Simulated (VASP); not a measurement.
Wanted: the native input for a VASP 6.6.1 run.

- Task: single point
- Functional: PBE
- Potentials or basis: VASP PAW PBE potentials, release 64 (Sn_d, Se, Te)
- Cutoff: 400 eV
- k mesh: 6 × 6 × 1
- Occupations: fermi-dirac, width 0.02 eV
- Spin: no spin polarisation
- Dipole correction: yes
- Further INCAR settings: ALGO = Normal; EDIFF = 1e-06; NBANDS = 20; NELMDL = -8

The structure of SnTeSe lies in POSCAR:

```
SnTeSe
1.0
    3.8601256034      0.0000000000      0.0000000000
   -1.9300628017      3.3429668344      0.0000000000
    0.0000000000      0.0000000000     31.8412825252
Sn Se Te
1 1 1
Direct
    0.3333333333      0.6666666667      0.2866978994
    0.6666666667      0.3333333333      0.3384561653
    0.6666666667      0.3333333333      0.2228017292
```

These files were run (other wordings do the same):

INCAR

```
SYSTEM = SnTeSe
ALGO = Normal
DIPOL = 0.5 0.5 0.283
EDIFF = 1E-6
ENCUT = 400
GGA = PE
GGA_COMPAT = .False.
IDIPOL = 3
ISIF = 2
ISMEAR = -1
LASPH = .True.
LCHARG = .True.
LDIPOL = .True.
LELF = .True.
LREAL = .False.
LVACPOTAV = .True.
LVHAR = .True.
LWAVE = .False.
NBANDS = 20
NELM = 120
NELMDL = -8
PREC = Accurate
SIGMA = 0.02
```

KPOINTS

```
k-points
0
Gamma
  6 6 1
  0 0 0
```

Potentials or basis: VASP PAW PBE potentials, release 64 (Sn_d, Se, Te).

Launch:

```console
$ cat potpaw_PBE.64/Sn_d/POTCAR potpaw_PBE.64/Se/POTCAR potpaw_PBE.64/Te/POTCAR > POTCAR
$ mpirun -np 1 vasp_std > vasp.out
```

Results of the run:

```
Largest force          : 0.524 eV/Å
Band gap on the k mesh : zero (bands 13 and 14 overlap by 1.03 eV)
```

Caveat: spin-orbit coupling is left out, which moves the levels of the heavy elements.

Wall time 79 s on 1 thread of Intel Xeon 8481C, with other jobs on the host, peak memory 0.42 GiB.
